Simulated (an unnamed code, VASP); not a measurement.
# Two plane-wave programs on CdTeH2

Contents of INCAR:

```
ALGO = Normal
DIPOL = 0.5 0.5 0.249
EDIFF = 1E-6
ENCUT = 400
GGA = PE
GGA_COMPAT = False
IDIPOL = 3
ISIF = 2
ISMEAR = 0
IVDW = 12
LASPH = True
LCHARG = False
LDIPOL = True
LREAL = False
LWAVE = False
NBANDS = 18
NELM = 120
NELMDL = -8
PREC = Accurate
SIGMA = 0.05
```

Contents of KPOINTS:

```
k-points
0
Gamma
  6 6 1
```

The input POSCAR:

```
CdTeH2
1.0
    4.6795477151      0.0000000000      0.0000000000
   -2.3397738575      4.0526071995      0.0000000000
    0.0000000000      0.0000000000     18.5299487853
Cd Te H
1 1 2
Direct
    0.3333333333      0.6666666667      0.2444663414
    0.6666666667      0.3333333333      0.2158667596
   -0.0566918995      0.0566918995      0.2687513518
    0.0566918995     -0.0566918995      0.2687513518
```

Input for the unnamed code:

```yaml
crystal:
  lattice:
    - [4.6795477151, 0.0, 0.0]
    - [-2.3397738575, 4.0526071995, 0.0]
    - [0.0, 0.0, 18.5299487853]
  atoms:
    - { symbol: Cd, position: [0.3333333333, 0.6666666667, 0.2444663414] }
    - { symbol: Te, position: [0.6666666667, 0.3333333333, 0.2158667596] }
    - { symbol: H, position: [-0.0566918995, 0.0566918995, 0.2687513518] }
    - { symbol: H, position: [0.0566918995, -0.0566918995, 0.2687513518] }
basis:
  ecutwfc: 420
kpoints:
  mp_grid: { grid: [6, 6, 1] }
hamiltonian:
  xc: pbe
  pseudopotentials: { kind: paw, paw: { folder: soft_1 } }
  dispersion: d3bj
scf:
  occupations: { method: gaussian, width: 0.05 }
output:
  forces: true
  eigenvalues: true
efield:
  axis: 3
  dipole_correction: true
  ramp_width: 0.04
```

Alike in both runs: task single point; functional PBE; dispersion D3(BJ); k mesh 6 × 6 × 1; occupations gaussian, width 0.05 eV; no spin polarisation.

|  | VASP | unnamed code |
| --- | --- | --- |
| version | VASP 6.6.1 | unnamed code |
| potentials or method | VASP PAW PBE potentials, release 64 (Cd, Te, H), cutoff 400 eV | scalar-relativistic, plane waves, PAW |
| valence electrons in the cell | 20 | 38 |

|  | VASP | unnamed code | unnamed code less VASP |
| --- | --- | --- | --- |
| gap on the k mesh at the Fermi level (eV) | 1.93 | 1.94 | +0.010 |
| least direct gap on the mesh (eV) | 2.07 | 2.08 | +0.008 |
| rms of the force components (eV/Å) | 1.057 | 1.071 | +0.0133 |

Atom by atom the forces differ by 0.014 eV/Å (rms over components). VASP's potentials hold 20 valence electrons a cell and the unnamed code's 38, so a difference there can come from the potentials and not from the codes.

Neither program's run includes spin-orbit coupling.

Time and hardware:

|  | unnamed code | VASP |
| --- | --- | --- |
| wall time | 12 s | not given |
| run on | 1 thread | 1 core |
| processor | Intel Xeon Platinum 8259CL (Skylake/Cascade Lake) | AMD EPYC 9R45 (Zen 5) |
| launch command | `dft run input.yaml --threads 1 --pin off --max-ram 3072MiB --backend cpu --events-out ev --progress --plain --runs-dir out` | `mpirun -np 1 vasp_std > vasp.out` |

Each run was timed once on a shared host, so it is rough. A time includes anything else that the run computed. The unnamed code was a development build. These times show the scale of the cost.
